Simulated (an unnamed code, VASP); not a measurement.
## Zr in VASP and in the unnamed code

```
Zr
1.0
     0.00000    3.83304    3.83304
     3.83304    0.00000    3.83304
     3.83304    3.83304    0.00000
Zr
2
Direct
  0.00000 0.00000 0.00000
  0.25000 0.25000 0.25000
```

Alike in both runs: task relaxation of cell and atoms; functional PBEsol; k mesh 10 × 10 × 10; occupations gaussian, width 0.1 eV; no spin polarisation.

```csv
,VASP,unnamed code
version,VASP 6.6.1,unnamed code
potentials or method,"VASP PAW PBE potentials, release 64 (Zr_sv), cutoff 600 eV","scalar-relativistic, plane waves, PAW"
valence electrons in the cell,24,24
```

```tsv
	VASP	unnamed code	unnamed code less VASP
gap on the k mesh at the Fermi level, each at its own relaxed structure (eV)	none	none	-
relaxed volume (Å³/atom)	29.10	28.93	-0.168
relaxed length of the cell vector where the two differ most in proportion (Å)	4.350	4.341	-0.0084
```

VASP's potentials were made for PBE, not for PBEsol. A gap of «none» marks a metal or a gap that the smearing closes.

Noted on VASP's run: the volume moved by over 15 %.

Time and hardware:

- unnamed code: 59 s of wall time on 1 thread of an Arm Neoverse N1, started by `dft run input.yaml --threads 1 --pin off --max-ram 2560MiB --backend cpu --events-out ev --progress --plain --runs-dir out`.

Each run was timed once on a host shared with other jobs, which can slow it. The unnamed code's time covers its whole relaxation, of 8 steps. The unnamed code was a development build.
